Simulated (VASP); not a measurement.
A run of VASP 6.6.1 is set up as follows.

INCAR

```
SYSTEM = W6Cl
ALGO = Normal
EDIFF = 1E-6
ENCUT = 500
GGA = PE
GGA_COMPAT = .FALSE.
ISIF = 2
ISMEAR = 0
LASPH = .TRUE.
LCHARG = .FALSE.
LREAL = .FALSE.
LWAVE = .FALSE.
NBANDS = 54
NELM = 120
PREC = Accurate
SIGMA = 0.2
```

KPOINTS

```
k-points
0
G
  3 3 3
  0 0 0
```

File POSCAR:

```
W6Cl
1.0
   -3.3247227922      3.3247227922      3.3244377953
    3.3247227922     -3.3247227922      3.3244377953
    3.3247227922      3.3247227922     -3.3244377953
W Cl
6 1
Direct
    0.0000000000      0.6750424646      0.6750424646
    0.0000000000      0.3249575354      0.3249575354
    0.6750264326      0.6750264326      0.0000000000
    0.3249735674      0.3249735674      0.0000000000
    0.6750424646      0.0000000000      0.6750424646
    0.3249575354      0.0000000000      0.3249575354
    0.0000000000      0.0000000000      0.0000000000
```

Potentials or basis: VASP PAW PBE potentials, release 64 (W_sv, Cl).

Launch:

```console
$ cat potpaw_PBE.64/W_sv/POTCAR potpaw_PBE.64/Cl/POTCAR > POTCAR
$ mpirun -np 1 vasp_std > vasp.out
```

Estimate the pressure.

0.5 GPa.

What does it give for the largest force?

0.052 eV/Å.

Forces on the atoms (eV/Å):
```
W    0.046  0.000  0.000
W   -0.046  0.000  0.000
W    0.000  0.000  0.052
W    0.000  0.000 -0.052
W    0.000  0.046  0.000
W    0.000 -0.046  0.000
Cl   0.000  0.000  0.000
```

Caveat: the k points lie up to 0.45 Å⁻¹ apart, too coarse for converged energies and pressures of a metal.

Cost: the PBE single point behind this (7 atoms in its input) took 60 s of wall time on one MPI rank of Intel Xeon 8481C. The host was shared with other jobs.
